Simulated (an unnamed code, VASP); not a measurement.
Si3Sn in VASP and in the unnamed code

```
Si Sn
1.0
     0.00000    3.30146    3.30146
     3.30146    0.00000    3.30146
     3.30146    3.30146    0.00000
Si Sn
3 1
Direct
  0.50000 0.50000 0.50000
  0.25000 0.25000 0.25000
  0.75000 0.75000 0.75000
  0.00000 0.00000 0.00000
```

Alike in both runs: functional r2SCAN; k mesh 4 × 4 × 4; occupations gaussian, width 0.1 eV; no spin polarisation.

The unnamed code relaxed the structure, and its values are those at the end. VASP's run is a single point on that final structure, the one shown.

```csv
,VASP,unnamed code
version,VASP 6.6.1,unnamed code
potentials or method,"VASP PAW PBE potentials, release 64 (Si, Sn_d), cutoff 550 eV","scalar-relativistic, plane waves, PAW"
valence electrons in the cell,26,26
```

```tsv
	VASP	unnamed code	unnamed code less VASP
gap on the k mesh at the Fermi level (eV)	none	none	-
pressure (GPa)	0.0	-0.1	-0.04
```

VASP's potentials were made for PBE, not for r2SCAN. A gap of «none» marks a metal or a gap that the smearing closes.

The k mesh is coarse, so the values compare programs but aren't converged.

Cost of the runs:

|  | VASP | unnamed code |
| --- | --- | --- |
| wall time | not given | 17 s |
| run on | 1 core | 1 thread |
| processor | AMD EPYC 9R45 (Zen 5) | Arm Neoverse V2 |
| launch command | `mpirun -np 1 vasp_std > vasp.out` | `dft run input.yaml --threads 1 --pin off --max-ram 2560MiB --backend cpu --events-out ev --progress --plain --runs-dir out` |

Each run was timed once on a shared host, so it is rough. The unnamed code's time covers its whole relaxation, of 5 steps. The unnamed code was a development build. These times show the scale of the cost.
